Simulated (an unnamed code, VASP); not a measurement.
Cs in VASP and in the unnamed code

The input INCAR:

```
SYSTEM = Cs
  PREC = Accurate
  ENCUT = 520
  EDIFF = 1E-6
  ISMEAR = -1
  SIGMA = 0.1
  LREAL = .FALSE.
  LASPH = .TRUE.
  NELM = 100
  ALGO = Normal
  ISIF = 2
  LWAVE = .FALSE.
  LCHARG = .FALSE.
  NBANDS = 10
```

KPOINTS

```
regular mesh
0
G
  9 9 9
  0 0 0
```

Contents of POSCAR:

```
Cs
1.0
    0.0000000000      3.7309242176      3.7309242176
    3.7309242176      0.0000000000      3.7309242176
    3.7309242176      3.7309242176      0.0000000000
Cs
1
Direct
    0.0000000000      0.0000000000      0.0000000000
```

Input for the unnamed code:

```yaml
crystal:
  lattice:
    - [0.0, 3.7309242176, 3.7309242176]
    - [3.7309242176, 0.0, 3.7309242176]
    - [3.7309242176, 3.7309242176, 0.0]
  atoms:
    - { symbol: Cs, position: [0.0, 0.0, 0.0] }
hamiltonian:
  xc: lda
  pseudopotentials:
    kind: paw
    paw:
      Cs: "pseudopotentials/Cs.paw"
basis:
  ecutwfc: 420
  fft_grid_basis: typed
kpoints:
  mp_grid: { grid: [9, 9, 9], shift: [0, 0, 0] }
magnetization:
  spin_polarized: false
scf:
  occupations: { method: fermi_dirac, width: 0.1 }
  lower_state_search: "off"
output:
  stress: true
  write_density: true
  write_potential: true
  elf: true
  volumetric_format: npy
```

Alike in both runs: task single point; functional LDA; k mesh 9 × 9 × 9; occupations fermi-dirac, width 0.1 eV; no spin polarisation.

|  | VASP | unnamed code |
| --- | --- | --- |
| version | VASP 6.6.1 | unnamed code |
| potentials or method | VASP PAW LDA potentials, release 64 (Cs_sv), cutoff 520 eV | plane waves (420 eV) with PAW, scalar-relativistic |
| valence electrons in the cell | 9 | 9 |

|  | VASP | unnamed code | unnamed code less VASP |
| --- | --- | --- | --- |
| pressure (GPa) | -0.2 | -0.2 | +0.01 |

LDA's correlation is that of Perdew and Zunger in VASP and of Perdew and Wang (1992) in the unnamed code.

Neither program's run includes spin-orbit coupling.
